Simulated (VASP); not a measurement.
**GaP: single point with PBE**

The system is GaP.

```
Ga P
1.0
     1.85723    1.07227    6.19319
    -1.85723    1.07227    6.19319
     0.00000   -2.14454    6.19319
Ga P
2 2
Direct
  0.43621 0.43621 0.43621
  0.56379 0.56379 0.56379
  0.05797 0.05797 0.05797
  0.94203 0.94203 0.94203
```

```
Program                : VASP 6.6.1
Task                   : single point
Functional             : PBE
Potentials or basis    : VASP PAW PBE potentials, release 64 (Ga_d, P)
Cutoff                 : 520 eV
k mesh                 : 9 × 9 × 9
Occupations            : gaussian, width 0.02 eV
Spin                   : no spin polarisation
Dipole correction      : no
Further INCAR settings : ALGO = Normal; EDIFF = 1e-07; NBANDS = 26
```

- Pressure: 11.8 GPa
- Largest force: 0.034 eV/Å
- Band gap on the k mesh: 0.73 eV (least direct gap 1.47 eV)

Forces in eV/Å, atoms in the order of the input:
```
Ga   0.000  0.000 -0.014
Ga   0.000  0.000  0.014
P    0.000  0.000 -0.034
P    0.000  0.000  0.034
```

Levels at points of the mesh, in eV from the valence-band top:
```csv
k point,band 15,band 16,band 17,band 18,band 19,band 20,band 21,band 22
"(0.00, 0.00, 0.00)",-1.95,-0.30,0.00,0.00,1.47,2.25,3.05,3.69
```

It took 4.2 min on 1 thread of Intel(R) Xeon(R) 6975P-C (Granite Rapids), on a shared host, peak memory 0.41 GiB.

Caveat: the cell stands under pressure; semilocal functionals underestimate gaps, and a narrow one can read as zero. A k mesh can miss the band edges.
